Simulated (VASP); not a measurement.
# Ta3Os (Fm-3m) in VASP: notebook

Runs on Ta3Os. Level: LDA. Tasks: single point.

Program: VASP 6.6.1. These are calculated values, not measurements. Logs are shortened: lines on timing, memory, paths and dates and some standing lists are left out, and cuts for length are marked.

## Step 1: The cell of the first run

The structure is cubic, space group Fm-3m (No. 225). The conventional cell has a = 6.357 Å, b = 6.357 Å, c = 6.357 Å, α = 90.00°, β = 90.00°, γ = 90.00°. Os (site symmetry m-3m) has 14 Ta at 2.75 to 3.18 Å within 3.6 Å. Within 3.6 Å of Ta (site symmetry m-3m) lie 8 Ta at 2.75 Å and 6 Os at 3.18 Å. Ta (site symmetry -43m) has 4 Os at 2.75 Å and 10 Ta at 2.75 to 3.18 Å within 3.6 Å.

## Step 2: Single point, LDA

The input, INCAR:

```
  PREC = Accurate
  ENCUT = 600
  EDIFF = 1E-6
  ISMEAR = -1
  SIGMA = 0.05
  LREAL = F
  LASPH = T
  NELM = 120
  ALGO = Normal
  ISIF = 2
  LWAVE = F
  LCHARG = F
  NBANDS = 28
  GGA_COMPAT = F
```

The input, KPOINTS:

```
regular mesh
0
Gamma
  6 6 6
```

The input, POSCAR:

```
Ta3Os
1.0
    0.0000000000      3.1783220614      3.1783220614
    3.1783220614      0.0000000000      3.1783220614
    3.1783220614      3.1783220614      0.0000000000
Os Ta
1 3
Direct
    0.0000000000      0.0000000000      0.0000000000
    0.5000000000      0.5000000000      0.5000000000
    0.2500000000      0.2500000000      0.2500000000
    0.7500000000      0.7500000000      0.7500000000
```

Potentials or basis: VASP PAW LDA potentials, release 64 (Os, Ta_pv).

On the command line:

```bash
$ cat potpaw_LDA.64/Os/POTCAR potpaw_LDA.64/Ta_pv/POTCAR > POTCAR
$ mpirun -np 1 vasp_std > vasp.out
```

OUTCAR:

```text
PREC = Accurate
   ENCUT = 600
   EDIFF = 1E-6
   ISMEAR = -1
   LREAL = F
   LASPH = T
   NELM = 120
   ISIF = 2

 ion  position               nearest neighbor table
   1  0.000  0.000  0.000-   3 2.75   4 2.75   4 2.75   4 2.75   4 2.75   3 2.75   3 2.75   3 2.75
                             2 3.18   2 3.18   2 3.18   2 3.18   2 3.18   2 3.18
   2  0.500  0.500  0.500-   3 2.75   4 2.75   3 2.75   3 2.75   3 2.75   4 2.75   4 2.75   4 2.75
                             1 3.18   1 3.18   1 3.18   1 3.18   1 3.18   1 3.18
   3  0.250  0.250  0.250-   1 2.75   2 2.75   1 2.75   1 2.75   1 2.75   2 2.75   2 2.75   2 2.75
                             4 3.18   4 3.18   4 3.18   4 3.18   4 3.18   4 3.18
   4  0.750  0.750  0.750-   1 2.75   2 2.75   2 2.75   2 2.75   2 2.75   1 2.75   1 2.75   1 2.75
                             3 3.18   3 3.18   3 3.18   3 3.18   3 3.18   3 3.18

  LATTYP: Found a face centered cubic cell.
 ALAT       =     6.3566441228

  Lattice vectors:

 A1 = (   0.0000000000,   3.1783220614,   3.1783220614)
 A2 = (   3.1783220614,   0.0000000000,   3.1783220614)
 A3 = (   3.1783220614,   3.1783220614,   0.0000000000)

Analysis of symmetry for initial positions (statically):
=====================================================================
 Subroutine PRICEL returns:
 Original cell was already a primitive cell.

 Routine SETGRP: Setting up the symmetry group for a
 face centered cubic supercell.

 Subroutine GETGRP returns: Found 48 space group operations
 (whereof 48 operations were pure point group operations)
 out of a pool of 48 trial point group operations.

The static configuration has the point symmetry O_h .

Analysis of symmetry for dynamics (positions and initial velocities):
=====================================================================
 Subroutine PRICEL returns:
 Original cell was already a primitive cell.

 Routine SETGRP: Setting up the symmetry group for a
 face centered cubic supercell.

 Subroutine GETGRP returns: Found 48 space group operations
 (whereof 48 operations were pure point group operations)
 out of a pool of 48 trial point group operations.

The dynamic configuration has the point symmetry O_h .

 Subroutine INISYM returns: Found 48 space group operations
 (whereof 48 operations are pure point group operations),
 and found     1 'primitive' translations

----------------------------------------------------------------------------------------

                                     Primitive cell

  volume of cell :      64.2131

  direct lattice vectors                    reciprocal lattice vectors
     0.000000000  3.178322061  3.178322061    -0.157315713  0.157315713  0.157315713
     3.178322061  0.000000000  3.178322061     0.157315713 -0.157315713  0.157315713
     3.178322061  3.178322061  0.000000000     0.157315713  0.157315713 -0.157315713

  length of vectors
     4.494826165  4.494826165  4.494826165     0.272478807  0.272478807  0.272478807

  position of ions in fractional coordinates (direct lattice)
     0.000000000  0.000000000  0.000000000
     0.500000000  0.500000000  0.500000000
     0.250000000  0.250000000  0.250000000
     0.750000000  0.750000000  0.750000000

  ion indices of the primitive-cell ions
   primitive index   ion index
                 1           1
                 2           2
                 3           3
                 4           4

----------------------------------------------------------------------------------------

 KPOINTS: regular mesh

Automatic generation of k-mesh.
 Grid dimensions read from file:
 generate k-points for:    6    6    6

 Generating k-lattice:

  Cartesian coordinates                     Fractional coordinates (reciprocal lattice)
    -0.026219285  0.026219285  0.026219285     0.166666667  0.000000000  0.000000000
     0.026219285 -0.026219285  0.026219285     0.000000000  0.166666667  0.000000000
     0.026219285  0.026219285 -0.026219285     0.000000000  0.000000000  0.166666667

  Length of vectors
     0.045413135  0.045413135  0.045413135

  Shift w.r.t. Gamma in fractional coordinates (k-lattice)
     0.000000000  0.000000000  0.000000000

 Subroutine IBZKPT returns following result:
 ===========================================

 Found     16 irreducible k-points:

 Following reciprocal coordinates:
            Coordinates               Weight
  0.000000  0.000000  0.000000      1.000000
  0.166667  0.000000  0.000000      8.000000
  0.333333  0.000000  0.000000      8.000000
  0.500000  0.000000  0.000000      4.000000
  0.166667  0.166667  0.000000      6.000000
  0.333333  0.166667  0.000000     24.000000
[... 8 lines left out ...]
 -0.333333  0.333333  0.166667     24.000000
 -0.333333  0.500000  0.166667     12.000000
   k-points           NKPTS =     16   k-points in BZ     NKDIM =     16   number of bands    NBANDS=     28
   number of dos      NEDOS =    301   number of ions     NIONS =      4
   total plane-waves  NPLWV =  46656
   dimension x,y,z NGX =    36 NGY =   36 NGZ =   36
   dimension x,y,z NGXF=    72 NGYF=   72 NGZF=   72
   ions per type =               1   3
   NGX,Y,Z   is equivalent  to a cutoff of  13.31, 13.31, 13.31 a.u.
   NGXF,Y,Z  is equivalent  to a cutoff of  26.63, 26.63, 26.63 a.u.
 SYSTEM =  unknown system
   PREC   = accura    normal or accurate (medium, high low for compatibility)
   ISTART =      0    job   : 0-new  1-cont  2-samecut
   ICHARG =      2    charge: 1-file 2-atom 10-const
   ISPIN  =      1    spin polarized calculation?
   LNONCOLLINEAR =      F non collinear calculations
   LSORBIT =      F    spin-orbit coupling
   LASPH  =      T    aspherical Exc in radial PAW
   ENCUT  =  600.0 eV  44.10 Ry    6.64 a.u.   8.98  8.98  8.98*2*pi/ulx,y,z
   NELM   =    120;   NELMIN=  2; NELMDL= -5     # of ELM steps
   EDIFF  = 0.1E-05   stopping-criterion for ELM
   LREAL  =      F    real-space projection
   EDIFFG = 0.1E-04   stopping-criterion for IOM
   NSW    =      0    number of steps for IOM
   IBRION =     -1    ionic relax: 0-MD 1-quasi-New 2-CG
   NFREE  =      0    steps in history (QN), initial steepest desc. (CG)
   ISIF   =      2    stress and relaxation
   ISYM   =      2    0-nonsym 1-usesym 2-fastsym
   POTIM  = 0.5000    time-step for ionic-motion
   TEBEG  =    0.0;   TEEND  =   0.0 temperature during run
   PSTRESS=    0.0 pullay stress
   NELECT =      41.0000    total number of electrons
   NUPDOWN=      -1.0000    fix difference up-down
   EMIN   =  10.00;   EMAX   =-10.00  energy-range for DOS
   EFERMI =   0.00;   METHOD = LEGACY
   ISMEAR =    -1;   SIGMA  =   0.05  broadening in eV -4-tet -1-fermi 0-gaus
   EFERMI_NEDOS =   21; number of points for ismear=-14 and -15
   IALGO  =     38    algorithm
   IMIX   =      4    mixing-type and parameters
     AMIX     =   0.40;   BMIX     =  1.00
     AMIX_MAG =   1.60;   BMIX_MAG =  1.00
  volume/ion in A,a.u.               =      16.05       108.33
  Fermi-wavevector in a.u.,A,eV,Ry     =   1.409705  2.663956 27.038422  1.987268
  Thomas-Fermi vector in A             =   2.531734
   LORBIT       =      0    0 simple, 1 ext, 2 COOP (PROOUT), +10 PAW based schemes
   GGA     = CA    functional components
   LHFCALC =     F    Hartree Fock is set to
   AEXX    =    0.0000 exact exchange contribution
   IVDW    =     0    specifies the selected vdW correction
   LEPSILON=     F    determine dielectric tensor
   LRPA    =     F    only Hartree local field effects (RPA)
 non-spin polarized calculation
  energy-cutoff  :      600.00
  volume of cell :       64.21
 maximum number of plane-waves:      2168
   NGX = 17   NGY = 17   NGZ = 17

 number of electron      41.0000002 magnetization

 Free energy of the ion-electron system (eV)
  ---------------------------------------------------
  ext. energy  EPLUGINS =         0.00000000
  ---------------------------------------------------
  free energy    TOTEN  =       -52.22593865 eV

  energy without entropy =      -52.21073913  energy(sigma->0) =      -52.21833889

 E-fermi :   6.9496     XC(G=0): -13.4000

 val. band max:        6.8113369272   @ k =   0.1667   0.1667   0.0000
 cond. band min:       6.9606246554   @ k =   0.5000   0.3333   0.1667
 fundamental gap:      0.1492877282
 Fermi energy:         6.9495789629

 k-point     1 :       0.0000    0.0000    0.0000
  band No.  band energies     occupation
      1     -27.0383      2.00000
      2     -27.0383      2.00000
      3     -27.0383      2.00000
      4     -27.0306      2.00000
      5     -27.0306      2.00000
      6     -27.0306      2.00000
[... 20 lines left out ...]
     27      12.0831      0.00000
     28      12.9873      0.00000

 k-point     2 :       0.1667    0.0000    0.0000
  band No.  band energies     occupation
      1     -27.1653      2.00000
      2     -27.1238      2.00000
      3     -27.1238      2.00000
      4     -26.9555      2.00000
      5     -26.9555      2.00000
      6     -26.8671      2.00000
[... 20 lines left out ...]
     27      11.6257      0.00000
     28      11.6257      0.00000

 k-point     3 :       0.3333    0.0000    0.0000
  band No.  band energies     occupation
      1     -27.1931      2.00000
      2     -27.1931      2.00000
      3     -27.1752      2.00000
      4     -26.9074      2.00000
      5     -26.9074      2.00000
      6     -26.8408      2.00000
[... 20 lines left out ...]
     27      11.2294      0.00000
     28      11.2294      0.00000

 k-point     4 :       0.5000    0.0000    0.0000
  band No.  band energies     occupation
      1     -27.2190      2.00000
      2     -27.2190      2.00000
      3     -27.1357      2.00000
      4     -26.8985      2.00000
      5     -26.8922      2.00000
      6     -26.8922      2.00000
[... 20 lines left out ...]
     27      11.0803      0.00000
     28      11.0804      0.00000

 k-point     5 :       0.1667    0.1667    0.0000
  band No.  band energies     occupation
      1     -27.2107      2.00000
      2     -27.2107      2.00000
      3     -27.0493      2.00000
      4     -26.9511      2.00000
      5     -26.8768      2.00000
      6     -26.8768      2.00000
[... 20 lines left out ...]
     27      11.2681      0.00000
     28      11.5944      0.00000

 k-point     6 :       0.3333    0.1667    0.0000
  band No.  band energies     occupation
      1     -27.2726      2.00000
      2     -27.2580      2.00000
      3     -27.1009      2.00000
      4     -26.8897      2.00000
      5     -26.8343      2.00000
      6     -26.8227      2.00000
[... 215 lines left out ...]
      5     -26.7411      2.00000
      6     -26.7055      2.00000
[... 20 lines left out ...]
     27      10.1242      0.00000
     28      10.7204      0.00000

 k-point    14 :       0.5000    0.3333    0.1667
  band No.  band energies     occupation
      1     -27.3487      2.00000
      2     -27.2463      2.00000
      3     -27.1254      2.00000
      4     -26.9156      2.00000
      5     -26.8160      2.00000
      6     -26.7532      2.00000
[... 20 lines left out ...]
     27      10.6429      0.00000
     28      11.3902      0.00000

 k-point    15 :      -0.3333    0.3333    0.1667
  band No.  band energies     occupation
      1     -27.3813      2.00000
      2     -27.1827      2.00000
      3     -27.1528      2.00000
      4     -27.0057      2.00000
      5     -26.7695      2.00000
      6     -26.7484      2.00000
[... 20 lines left out ...]
     27      10.9625      0.00000
     28      11.2812      0.00000

 k-point    16 :      -0.3333    0.5000    0.1667
  band No.  band energies     occupation
      1     -27.4203      2.00000
      2     -27.2797      2.00000
      3     -27.0724      2.00000
      4     -26.9855      2.00000
      5     -26.7323      2.00000
      6     -26.7144      2.00000
[... 20 lines left out ...]
     27      11.0012      0.00000
     28      11.0504      0.00000

------------------------ aborting loop because EDIFF is reached ----------------------------------------

  FORCE on cell =-STRESS in cart. coord.  units (eV):
  Direction    XX          YY          ZZ          XY          YZ          ZX
  --------------------------------------------------------------------------------------
  -------------------------------------------------------------------------------------
  Total        0.4140386      0.4140386      0.4140386      0.0000000      0.0000000      0.0000000
  in kB       10.3306521     10.3306521     10.3306521      0.0000000      0.0000000      0.0000000
  external PRESSURE =      10.3306521 kB  Pullay stress =       0.0000000 kB

 VOLUME and BASIS-vectors are now :
 -----------------------------------------------------------------------------
  energy-cutoff  :      600.00
  volume of cell :       64.21
      direct lattice vectors                 reciprocal lattice vectors
     0.000000000  3.178322061  3.178322061    -0.157315713  0.157315713  0.157315713
     3.178322061  0.000000000  3.178322061     0.157315713 -0.157315713  0.157315713
     3.178322061  3.178322061  0.000000000     0.157315713  0.157315713 -0.157315713

 POSITION                                       TOTAL-FORCE (eV/Angst)
 -----------------------------------------------------------------------------------
      0.00000      0.00000      0.00000        -0.000000     -0.000000     -0.000000
      3.17832      3.17832      3.17832        -0.000000     -0.000000     -0.000000
      1.58916      1.58916      1.58916         0.000000      0.000000      0.000000
      4.76748      4.76748      4.76748        -0.000000     -0.000000     -0.000000
 -----------------------------------------------------------------------------------
    total drift:                                0.000000      0.000000      0.000000

  FREE ENERGIE OF THE ION-ELECTRON SYSTEM (eV)
  ---------------------------------------------------
  free  energy   TOTEN  =       -52.2259386455 eV

  energy  without entropy=      -52.2107391286  energy(sigma->0) =      -52.21833889
```

It took 16 s on 1 thread of Intel Xeon (Emerald Rapids), shared host; peak memory 0.18 GiB.

What came out:

| Quantity | Value |
| --- | --- |
| Free energy | -52.2259 eV |
| Pressure | 1.0 GPa |
| Band gap on the k mesh | zero (an odd number of electrons rules out a gap without spin polarisation) |

Levels at points of the mesh, in eV from the Fermi level:
| k point | band 16 | band 17 | band 18 | band 19 | band 20 | band 21 | band 22 | band 23 | band 24 | band 25 |
| --- | --- | --- | --- | --- | --- | --- | --- | --- | --- | --- |
| (0.00, 0.00, 0.00) | -2.05 | -2.05 | -2.05 | -0.25 | -0.25 | -0.25 | 1.50 | 1.50 | 4.60 | 4.60 |
| (0.50, 0.00, 0.00) | -3.11 | -2.54 | -2.54 | -2.08 | -1.66 | -1.66 | 2.06 | 2.06 | 3.03 | 3.03 |
| (0.50, 0.50, 0.00) | -3.01 | -1.72 | -0.21 | -0.21 | 0.64 | 0.64 | 0.75 | 1.39 | 1.62 | 1.62 |

Caveat: spin-orbit coupling is left out, which moves the levels of the heavy elements.

## Step 3: Single point, LDA

This run uses another cell than the first one, of 16.37 Å³/atom.

The input, INCAR:

```
SYSTEM = Ta3Os
  ALGO = Normal
  EDIFF = 1E-6
  ENCUT = 600
  GGA_COMPAT = .FALSE.
  ISIF = 2
  ISMEAR = -1
  LASPH = .TRUE.
  LCHARG = .FALSE.
  LREAL = .FALSE.
  LWAVE = .FALSE.
  NBANDS = 28
  NELM = 120
  PREC = Accurate
  SIGMA = 0.05
```

The input, KPOINTS:

```
k-points
0
G
  6 6 6
  0 0 0
```

The input, POSCAR:

```
Ta3Os
1.0
    0.0000000000      3.1993711653      3.1993711653
    3.1993711653      0.0000000000      3.1993711653
    3.1993711653      3.1993711653      0.0000000000
Os Ta
1 3
Direct
    0.0000000000      0.0000000000      0.0000000000
    0.5000000000      0.5000000000      0.5000000000
    0.2500000000      0.2500000000      0.2500000000
    0.7500000000      0.7500000000      0.7500000000
```

Potentials or basis: VASP PAW LDA potentials, release 64 (Os, Ta_pv).

On the command line:

```bash
$ cat potpaw_LDA.64/Os/POTCAR potpaw_LDA.64/Ta_pv/POTCAR > POTCAR
$ mpirun -np 1 vasp_std > vasp.out
```

Run time: 47 s. Hardware: 1 thread of Intel Xeon 8481C, shared host; peak memory 0.19 GiB.

The run converged. Its results:

```yaml
Free_energy: -52.2128 eV
Pressure: -4.3 GPa
Band_gap_on_the_k_mesh: zero (an odd number of electrons rules out a gap without spin polarisation)
```

Levels at points of the mesh, in eV from the Fermi level:
```csv
k point,band 18,band 19,band 20,band 21,band 22,band 23
"(0.00, 0.00, 0.00)",-2.01,-0.23,-0.23,-0.23,1.47,1.47
"(0.50, 0.00, 0.00)",-2.47,-2.02,-1.60,-1.60,2.02,2.02
"(0.50, 0.50, 0.00)",-0.19,-0.19,0.64,0.64,0.74,1.33
```

Caveat: the cell stands under tension; spin-orbit coupling is left out, which moves the levels of the heavy elements.

The gap in the log of VASP goes by the Fermi energy; the results here count the filled bands.